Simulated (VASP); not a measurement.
Set up this calculation in VASP 6.6.1, as the native input.

| Quantity | Value |
| --- | --- |
| Task | single point |
| Functional | PBE |
| Potentials or basis | VASP PAW PBE potentials, release 64 (Nb_sv, Sn_d) |
| Cutoff | 400 eV |
| k mesh | 8 × 8 × 8 |
| Occupations | gaussian, width 0.1 eV |
| Spin | no spin polarisation |
| Dipole correction | no |
| k mesh for the DOS | 12 × 12 × 12 |
| Occupations for the DOS | tetrahedron |
| Further INCAR settings | ALGO = Normal; EDIFF = 1e-06 |

The system is Nb3Sn.

```
Nb Sn
1.0
     5.28210    0.00000    0.00000
     0.00000    5.28210    0.00000
     0.00000    0.00000    5.28210
Nb Sn
6 2
Direct
  0.25000 0.00000 0.50000
  0.50000 0.75000 0.00000
  0.75000 0.00000 0.50000
  0.50000 0.25000 0.00000
  0.00000 0.50000 0.75000
  0.00000 0.50000 0.25000
  0.00000 0.00000 0.00000
  0.50000 0.50000 0.50000
```

The input as run:

POSCAR

```
Nb3Sn
1.0
    5.2821000000      0.0000000000      0.0000000000
    0.0000000000      5.2821000000      0.0000000000
    0.0000000000      0.0000000000      5.2821000000
Nb Sn
6 2
Direct
    0.2500000000      0.0000000000      0.5000000000
    0.5000000000      0.7500000000      0.0000000000
    0.7500000000      0.0000000000      0.5000000000
    0.5000000000      0.2500000000      0.0000000000
    0.0000000000      0.5000000000      0.7500000000
    0.0000000000      0.5000000000      0.2500000000
    0.0000000000      0.0000000000      0.0000000000
    0.5000000000      0.5000000000      0.5000000000
```

INCAR.step1

```
SYSTEM = Nb3Sn
PREC     = Accurate       ! precision mode
ENCUT    = 400            ! plane-wave cutoff, eV
EDIFF    = 1E-6           ! SCF threshold, eV
ISMEAR   = 0              ! smearing method
SIGMA    = 0.1            ! smearing width, eV
LREAL    = .False.        ! projectors in reciprocal space
LASPH    = .True.         ! aspherical terms in the spheres
NELM     = 120            ! most SCF steps
ALGO     = Normal         ! electronic algorithm
ISIF     = 2              ! what is computed and relaxed
LWAVE    = .False.        ! write WAVECAR
LCHARG   = .True.         ! write CHGCAR
LMAXMIX  = 4              ! l up to which the mixer works
GGA      = PE             ! functional
NBANDS   = 63             ! bands
GGA_COMPAT= .False.      
NEDOS    = 2001           ! points of the DOS
LORBIT   = 11             ! projections on sites
```

KPOINTS.step1

```
regular mesh
0
Gamma
  8 8 8
  0 0 0
```

INCAR.step2

```
SYSTEM = Nb3Sn
PREC     = Accurate       ! precision mode
ENCUT    = 400            ! plane-wave cutoff, eV
EDIFF    = 1E-6           ! SCF threshold, eV
ISMEAR   = -5             ! smearing method
SIGMA    = 0.1            ! smearing width, eV
LREAL    = .False.        ! projectors in reciprocal space
LASPH    = .True.         ! aspherical terms in the spheres
NELM     = 120            ! most SCF steps
ALGO     = Normal         ! electronic algorithm
ISIF     = 2              ! what is computed and relaxed
LWAVE    = .False.        ! write WAVECAR
LCHARG   = .False.        ! write CHGCAR
LMAXMIX  = 4              ! l up to which the mixer works
GGA      = PE             ! functional
LORBIT   = 10             ! projections on sites
NEDOS    = 2001           ! points of the DOS
ICHARG   = 11             ! starting density
GGA_COMPAT= .False.
```

KPOINTS.step2

```
regular mesh
0
Gamma
  12 12 12
  0 0 0
```

Potentials or basis: VASP PAW PBE potentials, release 64 (Nb_sv, Sn_d).

Launch:

```console
$ cat potpaw_PBE.64/Nb_sv/POTCAR potpaw_PBE.64/Sn_d/POTCAR > POTCAR
$ cp INCAR.step1 INCAR
$ cp KPOINTS.step1 KPOINTS
$ mpirun -np 1 vasp_std > vasp.out
$ cp INCAR.step2 INCAR
$ cp KPOINTS.step2 KPOINTS
$ mpirun -np 1 vasp_std > vasp.out
```

Results of the run:

The valence electrons inside the program's atomic spheres are Nb 10.71; Sn 12.60.

It took 14 min on 1 thread of Oxide Virtual Turin-like Processor, on a shared host, peak memory 0.44 GiB.
